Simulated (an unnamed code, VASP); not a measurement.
**PdSeO: VASP beside the unnamed code**

```
Pd O Se
1.0
     3.17126    0.00000    0.00000
    -1.58563    2.74639    0.00000
     0.00000    0.00000   29.76649
Pd O Se
1 1 1
Direct
  0.33333 0.66667 0.31009
  0.66667 0.33333 0.34635
  0.66667 0.33333 0.25063
```

Alike in both runs: task single point; functional r2SCAN; k mesh 12 × 12 × 1; occupations fermi-dirac, width 0.02 eV; no spin polarisation.

|  | VASP | unnamed code |
| --- | --- | --- |
| version | VASP 6.6.1 | unnamed code |
| potentials or method | VASP PAW PBE potentials, release 64 (Pd, O, Se) | plane waves, PAW |
| plane-wave cutoff (eV) | 520 | 500 |
| valence electrons in the cell | 22 | 40 |

The unnamed code gave:

* rms of the force components (eV/Å): 0.001

Task: Estimate VASP's values.

Result: rms of the force components (eV/Å): 0.012.

VASP's potentials were made for PBE, not for r2SCAN. Atom by atom the forces differ by 0.012 eV/Å (rms over components). VASP's potentials hold 22 valence electrons a cell and the unnamed code's 40, so a difference there can come from the potentials and not from the codes.

How long it took:

|  | VASP | unnamed code |
| --- | --- | --- |
| wall time | not given | 19 s |
| run on | 1 core | 2 threads |
| processor | Intel Xeon Platinum 8488C (Sapphire Rapids) | Arm Neoverse V2 |
| launch command | `mpirun -np 1 vasp_std > vasp.out` | `dft run input.yaml --threads 2 --pin off --max-ram 2764MiB --backend cpu --events-out ev --progress --plain --runs-dir out` |

Each time is that of a single run on a shared host, so it is rough. A time includes anything else that the run computed. The unnamed code was a development build.
